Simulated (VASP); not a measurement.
Set up this calculation in VASP 6.6.1, as the native input.

- Task: electric field gradients
- Functional: r2SCAN
- Potentials or basis: VASP PAW PBE potentials, release 64 (Si, O)
- Cutoff: 520 eV
- k mesh: 3 × 3 × 3
- Occupations: fermi-dirac, width 0.02 eV
- Spin: no spin polarisation
- Dipole correction: no
- Further INCAR settings: LREAL = Auto; ALGO = Normal; EDIFF = 1e-08; NBANDS = 82

SiO2:

```
CELL_PARAMETERS angstrom
7.08175 0.00000 0.00000
0.00000 7.08175 0.00000
0.00000 0.00000 7.08175
ATOMIC_POSITIONS crystal
Si 0.97713 0.52287 0.47713
Si 0.52287 0.47713 0.97713
Si 0.47713 0.97713 0.52287
Si 0.02287 0.02287 0.02287
Si 0.71418 0.78582 0.21418
Si 0.78582 0.21418 0.71418
Si 0.21418 0.71418 0.78582
Si 0.28582 0.28582 0.28582
O 0.86072 0.33283 0.53261
O 0.36072 0.16717 0.46739
O 0.13928 0.83283 0.96739
O 0.16717 0.46739 0.36072
O 0.96739 0.13928 0.83283
O 0.46739 0.36072 0.16717
O 0.33283 0.53261 0.86072
O 0.53261 0.86072 0.33283
O 0.15419 0.15419 0.15419
O 0.34581 0.84581 0.65419
O 0.65419 0.34581 0.84581
O 0.84581 0.65419 0.34581
O 0.63928 0.66717 0.03261
O 0.03261 0.63928 0.66717
O 0.66717 0.03261 0.63928
O 0.83283 0.96739 0.13928
```

The input as run:

POSCAR

```
SiO2
1.0
    7.0817519600      0.0000000000      0.0000000000
    0.0000000000      7.0817519600      0.0000000000
    0.0000000000      0.0000000000      7.0817519600
Si O
8 16
Direct
    0.9771261196      0.5228738804      0.4771261196
    0.5228738804      0.4771261196      0.9771261196
    0.4771261196      0.9771261196      0.5228738804
    0.0228738804      0.0228738804      0.0228738804
    0.7141776235      0.7858223765      0.2141776235
    0.7858223765      0.2141776235      0.7141776235
    0.2141776235      0.7141776235      0.7858223765
    0.2858223765      0.2858223765      0.2858223765
    0.8607174292      0.3328253980      0.5326131896
    0.3607174292      0.1671746020      0.4673868104
    0.1392825708      0.8328253980      0.9673868104
    0.1671746020      0.4673868104      0.3607174292
    0.9673868104      0.1392825708      0.8328253980
    0.4673868104      0.3607174292      0.1671746020
    0.3328253980      0.5326131896      0.8607174292
    0.5326131896      0.8607174292      0.3328253980
    0.1541928674      0.1541928674      0.1541928674
    0.3458071326      0.8458071326      0.6541928674
    0.6541928674      0.3458071326      0.8458071326
    0.8458071326      0.6541928674      0.3458071326
    0.6392825708      0.6671746020      0.0326131896
    0.0326131896      0.6392825708      0.6671746020
    0.6671746020      0.0326131896      0.6392825708
    0.8328253980      0.9673868104      0.1392825708
```

INCAR.step1

```
SYSTEM = SiO2
PREC = Accurate
ENCUT = 520
ISMEAR = -1
SIGMA = 0.02
LREAL = Auto
LASPH = .True.
NELM = 80
NBANDS = 82
GGA = PE
ALGO = Normal
EDIFF = 1E-4
LWAVE = .True.
LCHARG = .False.
```

INCAR.step2

```
SYSTEM = SiO2
PREC = Accurate
ENCUT = 520
EDIFF = 1E-8
ISMEAR = -1
SIGMA = 0.02
LREAL = Auto
LASPH = .True.
NELM = 80
ALGO = Normal
ISIF = 2
LWAVE = .False.
LCHARG = .False.
METAGGA = R2SCAN
LMIXTAU = .True.
LEFG = .True.
NBANDS = 82
ISTART = 1
```

KPOINTS

```
regular mesh
0
Gamma
  3 3 3
  0 0 0
```

Potentials or basis: VASP PAW PBE potentials, release 64 (Si, O).

Command:

```bash
$ cat potpaw_PBE.64/Si/POTCAR potpaw_PBE.64/O/POTCAR > POTCAR
$ cp INCAR.step1 INCAR
$ mpirun -np 1 vasp_std > vasp.out
$ cp INCAR.step2 INCAR
$ mpirun -np 1 vasp_std > vasp.out
```

It gave:

- Pressure: -3.2 GPa
- Largest force: 0.308 eV/Å
- Band gap on the k mesh: 6.37 eV (least direct gap 6.38 eV)
- Largest electric field gradient by atom: Si -1.9, +4.9 (each value once); O +88.5, +98.7 (each value once) V/Å²

Caveat: the cell stands under tension; without QUAD_EFG the Cq values of the log hold for a quadrupole moment of 1 mb, not for the nuclei; the PAW data sets were made with another functional, which shifts forces and pressure a little.

Wall time 7.7 min on 1 thread of Intel(R) Xeon(R) Platinum 8488C (Sapphire Rapids) (shared host), peak memory 0.45 GiB.
